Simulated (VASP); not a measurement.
# Mo (P6/mmm) in VASP: single point with LDA

Aim: the single point of Mo with LDA.

Everything below comes from runs of VASP 6.6.1. Logs are shortened: lines on timing, memory, paths and dates and some standing lists are left out, and cuts for length are marked.

### 1 The cell of the first run

Symmetry: P6/mmm, No. 191, hexagonal system. Conventional cell: a = 2.736 Å, b = 2.736 Å, c = 2.555 Å, α = 90.00°, β = 90.00°, γ = 120.00°. Mo (site symmetry 6/mmm) has 8 Mo at 2.56 to 2.74 Å within 3.4 Å.

This isn't the form of Mo at room conditions, which is bcc.

### 2 Single point, LDA

INCAR reads:

```
SYSTEM = Mo
ALGO = Normal
EDIFF = 1E-6
ENCUT = 500
GGA = CA
GGA_COMPAT = .FALSE.
ISIF = 2
ISMEAR = -1
LASPH = .TRUE.
LCHARG = .FALSE.
LREAL = .FALSE.
LWAVE = .FALSE.
NBANDS = 13
NELM = 120
PREC = Accurate
SIGMA = 0.1
```

KPOINTS reads:

```
k-points
0
G
  11 11 11
  0 0 0
```

POSCAR reads:

```
Mo
1.0
    2.7355100000      0.0000000000      0.0000000000
   -1.3677550000      2.3690210000      0.0000000000
    0.0000000000      0.0000000000      2.5551810000
Mo
1
Direct
    0.0000000000      0.0000000000      0.5000000000
```

Potentials or basis: VASP PAW LDA potentials, release 64 (Mo_sv).

Launch:

```sh
> cat potpaw_LDA.64/Mo_sv/POTCAR > POTCAR
> mpirun -np 1 vasp_std > vasp.out
```

OUTCAR:

```text
SYSTEM = Mo
   EDIFF = 1E-6
   ENCUT = 500
   GGA = CA
   ISIF = 2
   ISMEAR = -1
   LASPH = .TRUE.
   LREAL = .FALSE.
   NELM = 120
   PREC = Accurate

 ion  position               nearest neighbor table
   1  0.000  0.000  0.500-

  LATTYP: Found a hexagonal cell.
 ALAT       =     2.7355100000
 C/A-ratio  =     0.9340784717

  Lattice vectors:

 A1 = (   2.7355100000,   0.0000000000,   0.0000000000)
 A2 = (  -1.3677550000,   2.3690210000,   0.0000000000)
 A3 = (   0.0000000000,   0.0000000000,   2.5551810000)

Analysis of symmetry for initial positions (statically):
=====================================================================
 Subroutine PRICEL returns:
 Original cell was already a primitive cell.

 Routine SETGRP: Setting up the symmetry group for a
 hexagonal supercell.

 Subroutine GETGRP returns: Found 24 space group operations
 (whereof 24 operations were pure point group operations)
 out of a pool of 24 trial point group operations.

The static configuration has the point symmetry D_6h.

Analysis of symmetry for dynamics (positions and initial velocities):
=====================================================================
 Subroutine PRICEL returns:
 Original cell was already a primitive cell.

 Routine SETGRP: Setting up the symmetry group for a
 hexagonal supercell.

 Subroutine GETGRP returns: Found 24 space group operations
 (whereof 24 operations were pure point group operations)
 out of a pool of 24 trial point group operations.

The dynamic configuration has the point symmetry D_6h.

 Subroutine INISYM returns: Found 24 space group operations
 (whereof 24 operations are pure point group operations),
 and found     1 'primitive' translations

----------------------------------------------------------------------------------------

                                     Primitive cell

  volume of cell :      16.5588

  direct lattice vectors                    reciprocal lattice vectors
     2.735510000  0.000000000  0.000000000     0.365562546  0.211057648  0.000000000
    -1.367755000  2.369021000  0.000000000     0.000000000  0.422115296  0.000000000
     0.000000000  0.000000000  2.555181000     0.000000000  0.000000000  0.391361708

  length of vectors
     2.735510000  2.735509868  2.555181000     0.422115275  0.422115296  0.391361708

  position of ions in fractional coordinates (direct lattice)
     0.000000000  0.000000000  0.500000000

  ion indices of the primitive-cell ions
   primitive index   ion index
                 1           1
[... 80 lines left out ...]
   POTIM  = 0.5000    time-step for ionic-motion
   TEBEG  =    0.0;   TEEND  =   0.0 temperature during run
   PSTRESS=    0.0 pullay stress
   NELECT =      14.0000    total number of electrons
   NUPDOWN=      -1.0000    fix difference up-down
   EMIN   =  10.00;   EMAX   =-10.00  energy-range for DOS
   EFERMI =   0.00;   METHOD = LEGACY
   ISMEAR =    -1;   SIGMA  =   0.10  broadening in eV -4-tet -1-fermi 0-gaus
   EFERMI_NEDOS =   21; number of points for ismear=-14 and -15
   IALGO  =     38    algorithm
   IMIX   =      4    mixing-type and parameters
     AMIX     =   0.40;   BMIX     =  1.00
     AMIX_MAG =   1.60;   BMIX_MAG =  1.00
  volume/ion in A,a.u.               =      16.56       111.74
  Fermi-wavevector in a.u.,A,eV,Ry     =   1.548013  2.925320 32.604234  2.396344
  Thomas-Fermi vector in A             =   2.653024
   LORBIT       =      0    0 simple, 1 ext, 2 COOP (PROOUT), +10 PAW based schemes
   GGA     = CA    functional components
   LHFCALC =     F    Hartree Fock is set to
   AEXX    =    0.0000 exact exchange contribution
   IVDW    =     0    specifies the selected vdW correction
   LEPSILON=     F    determine dielectric tensor
   LRPA    =     F    only Hartree local field effects (RPA)
 non-spin polarized calculation
  energy-cutoff  :      500.00
  volume of cell :       16.56
 maximum number of plane-waves:       435
 NGX is ok and might be reduce to    20

 number of electron      14.0000002 magnetization

 Free energy of the ion-electron system (eV)
  ---------------------------------------------------
  ext. energy  EPLUGINS =         0.00000000
  ---------------------------------------------------
  free energy    TOTEN  =       -11.24509011 eV

  energy without entropy =      -11.21715258  energy(sigma->0) =      -11.23112135

 E-fermi :  11.4770     XC(G=0): -13.1918

 val. band max:       11.4680566563   @ k =   0.0000   0.0000   0.4545
 cond. band min:      11.4861374496   @ k =   0.0909   0.0909   0.0909
 fundamental gap:      0.0180807933
 Fermi energy:        11.4769567565

 k-point     1 :       0.0000    0.0000    0.0000
  band No.  band energies     occupation
      1     -49.2671      2.00000
      2     -22.7162      2.00000
      3     -22.7162      2.00000
      4     -22.6671      2.00000
      5       4.6496      2.00000
      6       7.0989      2.00000
      7      10.5107      1.99987
      8      10.5107      1.99987
      9      15.5250      0.00000
     10      15.5250      0.00000
     11      24.4517      0.00000
     12      27.1432      0.00000
     13      31.8790      0.00000
[... 354 lines left out ...]
  band No.  band energies     occupation
      1     -49.1412      2.00000
      2     -23.3577      2.00000
      3     -22.8844      2.00000
      4     -22.7364      2.00000
      5       6.6866      2.00000
      6       8.1734      2.00000
      7       9.3181      2.00000
      8      12.5910      0.00003
      9      13.6160      0.00000
     10      14.7287      0.00000
     11      26.3991      0.00000
     12      27.5900      0.00000
     13      29.2508      0.00000

 [... further k-points ...]

------------------------ aborting loop because EDIFF is reached ----------------------------------------

  FORCE on cell =-STRESS in cart. coord.  units (eV):
  Direction    XX          YY          ZZ          XY          YZ          ZX
  --------------------------------------------------------------------------------------
  -------------------------------------------------------------------------------------
  Total       -0.3875785     -0.3875784     -1.6837914      0.0000000      0.0000000      0.0000000
  in kB      -37.5008721    -37.5008672   -162.9183445      0.0000000      0.0000000      0.0000000
  external PRESSURE =     -79.3066946 kB  Pullay stress =       0.0000000 kB

 VOLUME and BASIS-vectors are now :
 -----------------------------------------------------------------------------
  energy-cutoff  :      500.00
  volume of cell :       16.56
      direct lattice vectors                 reciprocal lattice vectors
     2.735510000  0.000000000  0.000000000     0.365562546  0.211057648  0.000000000
    -1.367755000  2.369021000  0.000000000     0.000000000  0.422115296  0.000000000
     0.000000000  0.000000000  2.555181000     0.000000000  0.000000000  0.391361708

 POSITION                                       TOTAL-FORCE (eV/Angst)
 -----------------------------------------------------------------------------------
      0.00000      0.00000      1.27759         0.000000      0.000000      0.000000
 -----------------------------------------------------------------------------------
    total drift:                               -0.000000      0.000000     -0.000000

  FREE ENERGIE OF THE ION-ELECTRON SYSTEM (eV)
  ---------------------------------------------------
  free  energy   TOTEN  =       -11.2450901107 eV

  energy  without entropy=      -11.2171525795  energy(sigma->0) =      -11.23112135
```

stdout:

```text
POSCAR found type information on POSCAR Mo
 POSCAR found :  1 types and       1 ions
 scaLAPACK will be used
 LDA part: xc-table for (Slater(with rela. corr.)+CA(PZ))
 , standard interpolation
 POSCAR, INCAR and KPOINTS ok, starting setup
 FFT: planning ... GRIDC
 FFT: planning ... GRID_SOFT
 FFT: planning ... GRID
 WAVECAR not read
 entering main loop
```

It used 12 s of CPU time on 1 thread of Intel(R) Xeon(R) Processor (Emerald Rapids), on a shared host.

Results:

| Property | Result |
| --- | --- |
| Free energy | -11.2451 eV |
| Pressure | -7.9 GPa |
| Band gap on the k mesh | zero (bands 7 and 8 overlap by 1.84 eV) |

Levels at points of the mesh, in eV from the Fermi level:
| k point | band 4 | band 5 | band 6 | band 7 | band 8 | band 9 | band 10 | band 11 |
| --- | --- | --- | --- | --- | --- | --- | --- | --- |
| (0.00, 0.00, 0.00) | -34.14 | -6.83 | -4.38 | -0.97 | -0.97 | 4.05 | 4.05 | 12.97 |

Caveat: the stress differs along the axes, from -16 to -4 GPa.
